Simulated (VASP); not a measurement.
Write the native input for VASP 6.6.1 that does the following.

| Property | Result |
| --- | --- |
| Task | relaxation of the atoms |
| Functional | BLYP |
| Dispersion | D4 |
| Potentials or basis | VASP PAW PBE potentials, release 64 (Si) |
| Cutoff | 520 eV |
| k mesh | 6 × 6 × 6 |
| Occupations | gaussian, width 0.01 eV |
| Spin | no spin polarisation |
| Dipole correction | no |
| Further INCAR settings | ALGO = Normal; EDIFF = 1e-06; IBRION = 2; EDIFFG = -0.01; NSW = 80 |

The structure of Si lies in POSCAR:

```
Si
1.0
    0.0000000000      2.7218511865      2.7218511865
    2.7218511865      0.0000000000      2.7218511865
    2.7218511865      2.7218511865      0.0000000000
Si
2
Direct
    0.5382500000      0.4630760000      0.5392820000
    0.7419220000      0.7228690000      0.7998800000
```

These files were run (other wordings do the same):

INCAR

```
SYSTEM = Si
PREC     = Accurate       ! precision mode
ENCUT    = 520            ! plane-wave cutoff, eV
EDIFF    = 1E-6           ! SCF threshold, eV
ISMEAR   = 0              ! smearing method
SIGMA    = 0.01           ! smearing width, eV
LREAL    = .False.        ! projectors in reciprocal space
LASPH    = .True.         ! aspherical terms in the spheres
NELM     = 100            ! most SCF steps
ALGO     = Normal         ! electronic algorithm
ISIF     = 2              ! what is computed and relaxed
LWAVE    = .False.        ! write WAVECAR
LCHARG   = .False.        ! write CHGCAR
GGA      = B5             ! functional
ALDAX    = 1.0          
AGGAX    = 1.0          
AGGAC    = 1.0          
ALDAC    = 0.0          
IVDW     = 13             ! dispersion correction
VDW_S6   = 1.0          
VDW_S8   = 2.34076671   
VDW_A1   = 0.44488865   
VDW_A2   = 4.0933009    
IBRION   = 2              ! ionic algorithm
NSW      = 80             ! ionic steps
EDIFFG   = -0.01          ! ionic threshold
```

KPOINTS

```
regular mesh
0
Gamma
  6 6 6
  0 0 0
```

Potentials or basis: VASP PAW PBE potentials, release 64 (Si).

The run is started by

```bash
$ cat potpaw_PBE.64/Si/POTCAR > POTCAR
$ mpirun -np 1 vasp_std > vasp.out
```

It gave:

```
Energy gained by relaxing  : 65.5 meV/atom
Ionic steps                : 7
Pressure after relaxing    : -0.8 GPa
Band gap on the k mesh     : 0.95 eV (least direct gap 2.70 eV)
Dispersion energy per atom : -0.629 eV
```

Caveat: the PAW data sets were made with another functional, which shifts forces and pressure a little.

Wall time 97 s on 1 thread of Intel(R) Xeon(R) Platinum 8488C (Sapphire Rapids), with other jobs on the host, peak memory 0.17 GiB.
